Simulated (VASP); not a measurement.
# Ir (Fm-3m) in VASP: notebook

Ir is run at these levels: LDA; tasks: single point, relaxation of cell and atoms.

Everything below comes from runs of VASP 6.6.1. Logs are shortened: lines on timing, memory, paths and dates and some standing lists are left out, and cuts for length are marked.

### 1 The cell of the first run

The structure is cubic, space group Fm-3m (No. 225). Conventional cell: a = 3.811 Å, b = 3.811 Å, c = 3.811 Å, α = 90.00°, β = 90.00°, γ = 90.00°. Ir (site symmetry m-3m) has 12 Ir at 2.69 Å within 3.6 Å.

### 2 Single point, LDA

INCAR

```
PREC = Accurate ; ENCUT = 500
EDIFF = 1E-6 ; ISMEAR = 0
SIGMA = 0.1 ; LREAL = F
LASPH = T ; NELM = 120
ALGO = Normal ; ISIF = 2
LWAVE = F ; LCHARG = F
GGA = CA ; NBANDS = 10
GGA_COMPAT = F
```

KPOINTS

```
regular mesh
0
Gamma
  18 18 18
```

POSCAR

```
Ir
1.0
    0.0000000000      1.9054476258      1.9054476258
    1.9054476258      0.0000000000      1.9054476258
    1.9054476258      1.9054476258      0.0000000000
Ir
1
Direct
    0.0000000000      0.0000000000      0.0000000000
```

Potentials or basis: VASP PAW LDA potentials, release 64 (Ir).

Run with:

```bash
$ cat potpaw_LDA.64/Ir/POTCAR > POTCAR
$ mpirun -np 1 vasp_std > vasp.out
```

OUTCAR:

```text
PREC = Accurate
   ENCUT = 500
   EDIFF = 1E-6
   ISMEAR = 0
   LREAL = F
   LASPH = T
   NELM = 120
   ISIF = 2
   GGA = CA

 ion  position               nearest neighbor table
   1  0.000  0.000  0.000-

  LATTYP: Found a face centered cubic cell.
 ALAT       =     3.8108952516

  Lattice vectors:

 A1 = (   0.0000000000,   1.9054476258,   1.9054476258)
 A2 = (   1.9054476258,   0.0000000000,   1.9054476258)
 A3 = (   1.9054476258,   1.9054476258,   0.0000000000)

Analysis of symmetry for initial positions (statically):
=====================================================================
 Subroutine PRICEL returns:
 Original cell was already a primitive cell.

 Routine SETGRP: Setting up the symmetry group for a
 face centered cubic supercell.

 Subroutine GETGRP returns: Found 48 space group operations
 (whereof 48 operations were pure point group operations)
 out of a pool of 48 trial point group operations.

The static configuration has the point symmetry O_h .

Analysis of symmetry for dynamics (positions and initial velocities):
=====================================================================
 Subroutine PRICEL returns:
 Original cell was already a primitive cell.

 Routine SETGRP: Setting up the symmetry group for a
 face centered cubic supercell.

 Subroutine GETGRP returns: Found 48 space group operations
 (whereof 48 operations were pure point group operations)
 out of a pool of 48 trial point group operations.

The dynamic configuration has the point symmetry O_h .

 Subroutine INISYM returns: Found 48 space group operations
 (whereof 48 operations are pure point group operations),
 and found     1 'primitive' translations

----------------------------------------------------------------------------------------

                                     Primitive cell

  volume of cell :      13.8363

  direct lattice vectors                    reciprocal lattice vectors
     0.000000000  1.905447626  1.905447626    -0.262405533  0.262405533  0.262405533
     1.905447626  0.000000000  1.905447626     0.262405533 -0.262405533  0.262405533
     1.905447626  1.905447626  0.000000000     0.262405533  0.262405533 -0.262405533

  length of vectors
     2.694709875  2.694709875  2.694709875     0.454499715  0.454499715  0.454499715

  position of ions in fractional coordinates (direct lattice)
     0.000000000  0.000000000  0.000000000

  ion indices of the primitive-cell ions
   primitive index   ion index
                 1           1

----------------------------------------------------------------------------------------

 KPOINTS: regular mesh

Automatic generation of k-mesh.
 Grid dimensions read from file:
 generate k-points for:   18   18   18

 Generating k-lattice:

  Cartesian coordinates                     Fractional coordinates (reciprocal lattice)
    -0.014578085  0.014578085  0.014578085     0.055555556  0.000000000  0.000000000
     0.014578085 -0.014578085  0.014578085     0.000000000  0.055555556  0.000000000
     0.014578085  0.014578085 -0.014578085     0.000000000  0.000000000  0.055555556

  Length of vectors
     0.025249984  0.025249984  0.025249984

  Shift w.r.t. Gamma in fractional coordinates (k-lattice)
     0.000000000  0.000000000  0.000000000

 Subroutine IBZKPT returns following result:
 ===========================================

 Found    195 irreducible k-points:

 Following reciprocal coordinates:
            Coordinates               Weight
  0.000000  0.000000  0.000000      1.000000
  0.055556  0.000000  0.000000      8.000000
  0.111111  0.000000  0.000000      8.000000
  0.166667  0.000000  0.000000      8.000000
  0.222222  0.000000  0.000000      8.000000
  0.277778  0.000000  0.000000      8.000000
[... 16 lines left out ...]
 -0.277778  0.055556  0.000000     24.000000
 -0.222222  0.055556  0.000000     24.000000
 [... further k-points ...]
   k-points           NKPTS =    195   k-points in BZ     NKDIM =    195   number of bands    NBANDS=     10
   number of dos      NEDOS =    301   number of ions     NIONS =      1
   total plane-waves  NPLWV =   8000
   dimension x,y,z NGX =    20 NGY =   20 NGZ =   20
   dimension x,y,z NGXF=    40 NGYF=   40 NGZF=   40
   ions per type =               1
   NGX,Y,Z   is equivalent  to a cutoff of  12.34, 12.34, 12.34 a.u.
   NGXF,Y,Z  is equivalent  to a cutoff of  24.68, 24.68, 24.68 a.u.
 SYSTEM =  unknown system
   PREC   = accura    normal or accurate (medium, high low for compatibility)
   ISTART =      0    job   : 0-new  1-cont  2-samecut
   ICHARG =      2    charge: 1-file 2-atom 10-const
   ISPIN  =      1    spin polarized calculation?
   LNONCOLLINEAR =      F non collinear calculations
   LSORBIT =      F    spin-orbit coupling
   LASPH  =      T    aspherical Exc in radial PAW
   ENCUT  =  500.0 eV  36.75 Ry    6.06 a.u.   4.91  4.91  4.91*2*pi/ulx,y,z
   NELM   =    120;   NELMIN=  2; NELMDL= -5     # of ELM steps
   EDIFF  = 0.1E-05   stopping-criterion for ELM
   LREAL  =      F    real-space projection
   EDIFFG = 0.1E-04   stopping-criterion for IOM
   NSW    =      0    number of steps for IOM
   IBRION =     -1    ionic relax: 0-MD 1-quasi-New 2-CG
   NFREE  =      0    steps in history (QN), initial steepest desc. (CG)
   ISIF   =      2    stress and relaxation
   ISYM   =      2    0-nonsym 1-usesym 2-fastsym
   POTIM  = 0.5000    time-step for ionic-motion
   TEBEG  =    0.0;   TEEND  =   0.0 temperature during run
   PSTRESS=    0.0 pullay stress
   NELECT =       9.0000    total number of electrons
   NUPDOWN=      -1.0000    fix difference up-down
   EMIN   =  10.00;   EMAX   =-10.00  energy-range for DOS
   EFERMI =   0.00;   METHOD = LEGACY
   ISMEAR =     0;   SIGMA  =   0.10  broadening in eV -4-tet -1-fermi 0-gaus
   EFERMI_NEDOS =   21; number of points for ismear=-14 and -15
   IALGO  =     38    algorithm
   IMIX   =      4    mixing-type and parameters
     AMIX     =   0.40;   BMIX     =  1.00
     AMIX_MAG =   1.60;   BMIX_MAG =  1.00
  volume/ion in A,a.u.               =      13.84        93.37
  Fermi-wavevector in a.u.,A,eV,Ry     =   1.418454  2.680490 27.375090  2.012012
  Thomas-Fermi vector in A             =   2.539578
   LORBIT       =      0    0 simple, 1 ext, 2 COOP (PROOUT), +10 PAW based schemes
   GGA     = CA    functional components
   LHFCALC =     F    Hartree Fock is set to
   AEXX    =    0.0000 exact exchange contribution
   IVDW    =     0    specifies the selected vdW correction
   LEPSILON=     F    determine dielectric tensor
   LRPA    =     F    only Hartree local field effects (RPA)
 non-spin polarized calculation
 Gauss-broadening in eV      SIGMA  =   0.10
  energy-cutoff  :      500.00
  volume of cell :       13.84
 maximum number of plane-waves:       361
   NGX =  9   NGY =  9   NGZ =  9

 number of electron       9.0000001 magnetization

 Free energy of the ion-electron system (eV)
  ---------------------------------------------------
  ext. energy  EPLUGINS =         0.00000000
  ---------------------------------------------------
  free energy    TOTEN  =       -10.32841008 eV

  energy without entropy =      -10.32352083  energy(sigma->0) =      -10.32596545

 E-fermi :  10.7408     XC(G=0): -14.2681

 val. band max:       10.7333370823   @ k =   0.5000   0.2222   0.1111
 cond. band min:      10.7543691015   @ k =   0.3333   0.1111   0.0556
 fundamental gap:      0.0210320192
 Fermi energy:        10.7408237035

 k-point     1 :       0.0000    0.0000    0.0000
  band No.  band energies     occupation
      1      -0.6399      2.00000
      2       6.6543      2.00000
      3       6.6543      2.00000
      4       6.6543      2.00000
      5       9.4785      2.00000
      6       9.4785      2.00000
      7      25.0025      0.00000
      8      30.6752      0.00000
      9      30.6752      0.00000
     10      30.6752      0.00000

 k-point     2 :       0.0556    0.0000    0.0000
  band No.  band energies     occupation
      1      -0.4987      2.00000
      2       6.5779      2.00000
      3       6.7166      2.00000
      4       6.7166      2.00000
      5       9.4372      2.00000
      6       9.4372      2.00000
      7      25.2504      0.00000
      8      29.9351      0.00000
      9      30.9108      0.00000
     10      30.9108      0.00000

 k-point     3 :       0.1111    0.0000    0.0000
  band No.  band energies     occupation
      1      -0.0904      2.00000
      2       6.3826      2.00000
      3       6.8797      2.00000
      4       6.8797      2.00000
      5       9.3466      2.00000
      6       9.3466      2.00000
      7      25.9312      0.00000
      8      28.4849      0.00000
      9      31.5959      0.00000
     10      31.5959      0.00000

 k-point     4 :       0.1667    0.0000    0.0000
  band No.  band energies     occupation
      1       0.5330      2.00000
      2       6.1644      2.00000
      3       7.0639      2.00000
      4       7.0639      2.00000
      5       9.3094      2.00000
      6       9.3094      2.00000
      7      26.6284      0.00000
      8      27.1675      0.00000
      9      32.6679      0.00000
     10      32.6679      0.00000

 k-point     5 :       0.2222    0.0000    0.0000
  band No.  band energies     occupation
      1       1.2585      2.00000
      2       6.0788      2.00000
      3       7.1431      2.00000
      4       7.1431      2.00000
      5       9.4724      2.00000
      6       9.4724      2.00000
      7      25.3438      0.00000
      8      27.6339      0.00000
      9      34.0067      0.00000
     10      34.0067      0.00000

 k-point     6 :       0.2778    0.0000    0.0000
  band No.  band energies     occupation
      1       1.8905      2.00000
      2       6.3408      2.00000
      3       7.0618      2.00000
      4       7.0618      2.00000
      5       9.8930      2.00000
      6       9.8930      2.00000
      7      23.8242      0.00000
      8      27.3577      0.00000
      9      34.9552      0.00000
     10      34.9598      0.00000

 k-point     7 :       0.3333    0.0000    0.0000
  band No.  band energies     occupation
      1       2.2483      2.00000
      2       6.8919      2.00000
      3       6.8919      2.00000
      4       7.1090      2.00000
      5      10.4706      1.99987
      6      10.4706      1.99987
      7      22.1714      0.00000
      8      26.3077      0.00000
      9      33.5605      0.00000
     10      33.5605      0.00000

 k-point     8 :       0.3889    0.0000    0.0000
  band No.  band energies     occupation
      1       2.3575      2.00000
      2       6.7208      2.00000
      3       6.7208      2.00000
      4       8.2633      2.00000
      5      11.0510      0.00001
      6      11.0510      0.00001
      7      20.4034      0.00000
      8      25.3296      0.00000
      9      32.0296      0.00000
     10      32.0296      0.00000

 k-point     9 :       0.4444    0.0000    0.0000
  band No.  band energies     occupation
      1       2.3602      2.00000
      2       6.6012      2.00000
      3       6.6012      2.00000
      4       9.4110      2.00000
      5      11.4833      0.00000
      6      11.4833      0.00000
      7      18.8633      0.00000
      8      24.7394      0.00000
      9      31.0026      0.00000
     10      31.0026      0.00000
[... 118 lines left out ...]
 k-point    19 :       0.5000    0.0556    0.0000
  band No.  band energies     occupation
      1       2.4710      2.00000
      2       6.4456      2.00000
      3       6.6699      2.00000
      4       9.3083      2.00000
      5      11.6539      0.00000
      6      12.2308      0.00000
      7      18.2161      0.00000
      8      24.8115      0.00000
      9      30.5060      0.00000
     10      30.5085      0.00000

 k-point    20 :      -0.4444    0.0556    0.0000
  band No.  band energies     occupation
      1       2.4758      2.00000
      2       6.4756      2.00000
      3       6.6688      2.00000
      4       9.1948      2.00000
      5      11.4384      0.00000
      6      12.2558      0.00000
      7      18.4615      0.00000
      8      24.8728      0.00000
      9      30.2927      0.00000
     10      30.9625      0.00000

 k-point    21 :      -0.3889    0.0556    0.0000
  band No.  band energies     occupation
      1       2.4868      2.00000
      2       6.5905      2.00000
      3       6.7522      2.00000
      4       8.3408      2.00000
      5      10.9514      0.00290
      6      11.8449      0.00000
      7      19.8388      0.00000
      8      25.3008      0.00000
      9      30.7347      0.00000
     10      32.0840      0.00000

 k-point    22 :      -0.3333    0.0556    0.0000
  band No.  band energies     occupation
      1       2.4317      2.00000
      2       6.7612      2.00000
      3       6.9067      2.00000
      4       7.2502      2.00000
      5      10.3123      2.00000
      6      11.2583      0.00000
      7      21.6411      0.00000
      8      26.1145      0.00000
      9      31.6776      0.00000
     10      33.7551      0.00000

 k-point    23 :      -0.2778    0.0556    0.0000
  band No.  band energies     occupation
      1       2.1702      2.00000
      2       6.3630      2.00000
      3       6.9856      2.00000
      4       7.0937      2.00000
      5       9.6637      2.00000
      6      10.6225      1.90571
      7      23.4021      0.00000
      8      27.1834      0.00000
      9      32.7740      0.00000
     10      34.6991      0.00000

 k-point    24 :      -0.2222    0.0556    0.0000
  band No.  band energies     occupation
      1       1.6115      2.00000
      2       5.9846      2.00000
      3       7.1353      2.00000
      4       7.2277      2.00000
      5       9.1635      2.00000
      6      10.0617      2.00000
      7      24.9790      0.00000
      8      27.8251      0.00000
      9      33.0064      0.00000
     10      34.2389      0.00000

 [... further k-points ...]
[... 5 lines left out ...]
  --------------------------------------------------------------------------------------
  -------------------------------------------------------------------------------------
  Total        0.2240895      0.2240895      0.2240895     -0.0000000      0.0000000     -0.0000000
  in kB       25.9484322     25.9484322     25.9484322     -0.0000000      0.0000000     -0.0000000
  external PRESSURE =      25.9484322 kB  Pullay stress =       0.0000000 kB

 VOLUME and BASIS-vectors are now :
 -----------------------------------------------------------------------------
  energy-cutoff  :      500.00
  volume of cell :       13.84
      direct lattice vectors                 reciprocal lattice vectors
     0.000000000  1.905447626  1.905447626    -0.262405533  0.262405533  0.262405533
     1.905447626  0.000000000  1.905447626     0.262405533 -0.262405533  0.262405533
     1.905447626  1.905447626  0.000000000     0.262405533  0.262405533 -0.262405533

 POSITION                                       TOTAL-FORCE (eV/Angst)
 -----------------------------------------------------------------------------------
      0.00000      0.00000      0.00000         0.000000      0.000000     -0.000000
 -----------------------------------------------------------------------------------
    total drift:                                0.000000      0.000000     -0.000000

  FREE ENERGIE OF THE ION-ELECTRON SYSTEM (eV)
  ---------------------------------------------------
  free  energy   TOTEN  =       -10.3284100771 eV

  energy  without entropy=      -10.3235208275  energy(sigma->0) =      -10.32596545
```

It took 16 s on 1 thread of Intel Xeon 8259CL, shared host; peak memory 0.14 GiB.

What came out:

| Property | Result |
| --- | --- |
| Free energy | -10.3284 eV |
| Pressure | 2.6 GPa |
| Band gap on the k mesh | zero (an odd number of electrons rules out a gap without spin polarisation) |

Caveat: spin-orbit coupling is left out, which moves the levels of the heavy elements.

### 3 Relaxation of cell and atoms, LDA

This run uses another cell than the first one, of 14.05 Å³/atom.

INCAR

```
SYSTEM = Ir
PREC = Accurate
ENCUT = 500
EDIFF = 1E-7
ISMEAR = 0
SIGMA = 0.1
LREAL = .False.
LASPH = .True.
NELM = 120
ALGO = Normal
ISIF = 3
LWAVE = .False.
LCHARG = .False.
IBRION = 2
NSW = 100
EDIFFG = -0.002
GGA_COMPAT = .False.
NELMIN = 4
```

KPOINTS

```
Automatic mesh
0
Gamma
  18 18 18
  0 0 0
```

POSCAR

```
Ir
1.0
    0.0000000000      1.9150000000      1.9150000000
    1.9150000000      0.0000000000      1.9150000000
    1.9150000000      1.9150000000      0.0000000000
Ir
1
Direct
    0.0000000000      0.0000000000      0.0000000000
```

Potentials or basis: VASP PAW LDA potentials, release 64 (Ir).

Run with:

```bash
$ cat potpaw_LDA.64/Ir/POTCAR > POTCAR
$ mpirun -np 1 vasp_std > vasp.out
```

Wall time 33 s (1 thread of Intel Xeon 8259CL, shared host); peak memory 0.15 GiB.

The run converged. Its results:

```yaml
Free_energy: -10.3293 eV
Relaxed_volume: 13.92 Å³/atom
Relaxed_cell: a = 2.700 Å, b = 2.700 Å, c = 2.700 Å, α = 60.00°, β = 60.00°, γ = 60.00°
Space_group_after_relaxing_to_0.1_Å: Fm-3m (No. 225)
Energy_gained_by_relaxing: 1.3 meV/atom
Ionic_steps: 4
Pressure_after_relaxing: 0.0 GPa
Band_gap_on_the_k_mesh: zero (an odd number of electrons rules out a gap without spin polarisation)
```

The path:
```
step  energy change (eV)  largest force (eV/Å)  pressure (GPa)  volume (Å³)
   1              0.0000                0.0000           -3.44        14.05
   2              0.0214                0.0000           15.62        13.44
   3             -0.0013                0.0000           -0.06        13.93
   4             -0.0013                0.0000            0.01        13.92
```

Final structure:
```
CELL_PARAMETERS angstrom
0.00000 1.90945 1.90945
1.90945 0.00000 1.90945
1.90945 1.90945 0.00000
ATOMIC_POSITIONS crystal
Ir 0.00000 0.00000 0.00000
```

Levels at points of the mesh, in eV from the Fermi level:
```csv
k point,band 1,band 2,band 3,band 4,band 5,band 6,band 7,band 8
"(0.00, 0.00, 0.00)",-11.31,-4.05,-4.05,-4.05,-1.25,-1.25,14.28,19.91
"(0.50, 0.00, 0.00)",-8.32,-4.14,-4.14,-0.79,0.89,0.89,7.40,13.82
"(0.50, 0.50, 0.00)",-8.14,-7.58,0.88,1.48,1.48,1.71,10.71,11.74
```

Caveat: spin-orbit coupling is left out, which moves the levels of the heavy elements.

The gap in the log of VASP goes by the Fermi energy; the results here count the filled bands.